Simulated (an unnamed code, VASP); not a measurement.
# AlCo: VASP beside the unnamed code

INCAR

```
ALGO = Fast
EDIFF = 1E-6
ENCUT = 520
GGA = PE
ISIF = 2
ISMEAR = 0
LASPH = True
LCHARG = False
LREAL = False
LWAVE = False
NBANDS = 13
NELM = 80
PREC = Accurate
SIGMA = 0.15
```

File KPOINTS:

```
k-points
0
Gamma
  22 22 22
```

POSCAR

```
AlCo
1.0
    3.0657950901      0.0000000000      0.0000000000
    0.0000000000      2.8519024094      0.0000000000
    0.0000000000      0.0000000000      2.8519024094
Al Co
1 1
Direct
    0.0000000000      0.0000000000      0.0000000000
    0.5000000000      0.5000000000      0.5000000000
```

Input for the unnamed code:

```yaml
crystal:
  lattice:
    - [3.0657950901, 0.0, 0.0]
    - [0.0, 2.8519024094, 0.0]
    - [0.0, 0.0, 2.8519024094]
  atoms:
    - { symbol: Al, position: [0.0, 0.0, 0.0] }
    - { symbol: Co, position: [0.5, 0.5, 0.5] }
basis:
  ecutwfc: 420
kpoints:
  mp_grid: { grid: [22, 22, 22] }
hamiltonian:
  xc: pbe
scf:
  occupations: { method: gaussian, width: 0.15 }
output:
  forces: true
  stress: true
  eigenvalues: true
```

Change from the starting cell: strain +0.0750 x Voigt [1, 0, 0, 0, 0, 0], atoms carried along.

Alike in both runs: task single point; functional PBE; k mesh 22 × 22 × 22; occupations gaussian, width 0.15 eV; no spin polarisation.

|  | VASP | unnamed code |
| --- | --- | --- |
| version | VASP 6.6.1 | unnamed code |
| potentials or method | VASP PAW PBE potentials, release 64 (Al, Co) | scalar-relativistic, plane waves, PAW |
| plane-wave cutoff (eV) | 520 | 420 |
| valence electrons in the cell | 12 | 20 |

VASP gave:

* gap on the k mesh at the Fermi level (eV): none
* pressure (GPa): -10.7
* traceless stress, the component that is largest in VASP (GPa): -4.27

Q: Estimate the unnamed code's values.

A: gap on the k mesh at the Fermi level (eV): none; pressure (GPa): -10.6; traceless stress, the component that is largest in VASP (GPa): -4.26.

A gap of «none» marks a metal or a gap that the smearing closes. The functional is the same, so the differences come from potentials, cutoffs and numerics. VASP's potentials hold 12 valence electrons a cell and the unnamed code's 20, so a difference there can come from the potentials and not from the codes.

How long it took:

- unnamed code: 17 s of wall time on 1 thread of an Arm Neoverse V1, started by `dft run input.yaml --threads 1 --pin off --max-ram 2560MiB --backend cpu --events-out ev --progress --plain --runs-dir out`.

Each run was timed once on a host shared with other jobs, which can slow it. A run may also have computed things that aren't shown. The unnamed code was a development build.
